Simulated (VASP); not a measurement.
Write the native input for VASP 6.6.1 that does the following.

| Property | Result |
| --- | --- |
| Task | single point |
| Functional | PBEsol |
| Potentials or basis | VASP PAW PBE potentials, release 64 (Ta_pv, Si) |
| Cutoff | 520 eV |
| k mesh | 7 × 7 × 4 |
| Occupations | fermi-dirac, width 0.05 eV |
| Spin | no spin polarisation |
| Hubbard terms | Ta d U = 6.0 eV |
| Dipole correction | no |
| k mesh for the DOS | 11 × 11 × 6 |
| Occupations for the DOS | tetrahedron |
| Further INCAR settings | ALGO = Normal; EDIFF = 1e-07 |

The system is TaSi2.

```xyz
9
Lattice="4.7800 0.0000 0.0000 -2.3900 4.1396 0.0000 0.0000 0.0000 6.5640" Properties=species:S:1:pos:R:3 pbc="T T T"
Ta   -1.1950    2.0698    1.0940
Ta    1.1950    2.0698    5.4700
Ta    2.3900    0.0000    3.2820
Si    1.1949    0.6899    1.0940
Si   -1.1951    3.4497    5.4700
Si    2.3900    2.7599    3.2820
Si    1.1951    3.4497    1.0940
Si    3.5851    0.6899    5.4700
Si    0.0000    1.3797    3.2820
```

One way to write it, as run:

POSCAR

```
TaSi2
1.0
    4.7800000000      0.0000000000      0.0000000000
   -2.3900000000      4.1396014301      0.0000000000
    0.0000000000      0.0000000000      6.5640000000
Ta Si
3 6
Direct
    0.0000000000      0.5000000000      0.1666666667
    0.5000000000      0.5000000000      0.8333333333
    0.5000000000      0.0000000000      0.5000000000
    0.3333000000      0.1666500000      0.1666666667
    0.1666500000      0.8333500000      0.8333333333
    0.8333500000      0.6667000000      0.5000000000
    0.6667000000      0.8333500000      0.1666666667
    0.8333500000      0.1666500000      0.8333333333
    0.1666500000      0.3333000000      0.5000000000
```

INCAR.step1

```
ALGO = Normal
EDIFF = 1E-7
ENCUT = 520
GGA = PS
ISIF = 2
ISMEAR = -1
LASPH = T
LCHARG = T
LDAU = T
LDAUJ = 0 0
LDAUL = 2 -1
LDAUPRINT = 1
LDAUTYPE = 2
LDAUU = 6 0
LMAXMIX = 4
LREAL = F
LWAVE = F
NBANDS = 38
NELM = 150
PREC = Accurate
SIGMA = 0.05
```

KPOINTS.step1

```
k-points
0
Gamma
  7 7 4
```

INCAR.step2

```
ALGO = Normal
EDIFF = 1E-7
ENCUT = 520
GGA = PS
ICHARG = 11
ISIF = 2
ISMEAR = -5
LASPH = T
LCHARG = F
LDAU = T
LDAUJ = 0 0
LDAUL = 2 -1
LDAUPRINT = 1
LDAUTYPE = 2
LDAUU = 6 0
LMAXMIX = 4
LORBIT = 10
LREAL = F
LWAVE = F
NEDOS = 2001
NELM = 150
PREC = Accurate
SIGMA = 0.05
```

KPOINTS.step2

```
k-points
0
Gamma
  11 11 6
```

Potentials or basis: VASP PAW PBE potentials, release 64 (Ta_pv, Si).

Command:

```bash
$ cat potpaw_PBE.64/Ta_pv/POTCAR potpaw_PBE.64/Si/POTCAR > POTCAR
$ cp INCAR.step1 INCAR
$ cp KPOINTS.step1 KPOINTS
$ mpirun -np 1 vasp_std > vasp.out
$ cp INCAR.step2 INCAR
$ cp KPOINTS.step2 KPOINTS
$ mpirun -np 1 vasp_std > vasp.out
```

Results of the run:

```
Valence electrons inside the program's atomic spheres : Ta 8.83; Si 1.66
```

Caveat: an odd number of electrons without spin polarisation forces a metal; a magnetic or distorted state may lie lower; U without spin polarisation on a metal has little footing; the U is typed as a test and isn't derived for this compound.

It took 120 s on 1 thread of Intel(R) Xeon(R) 6975P-C (Granite Rapids), with other jobs on the host, peak memory 0.38 GiB.
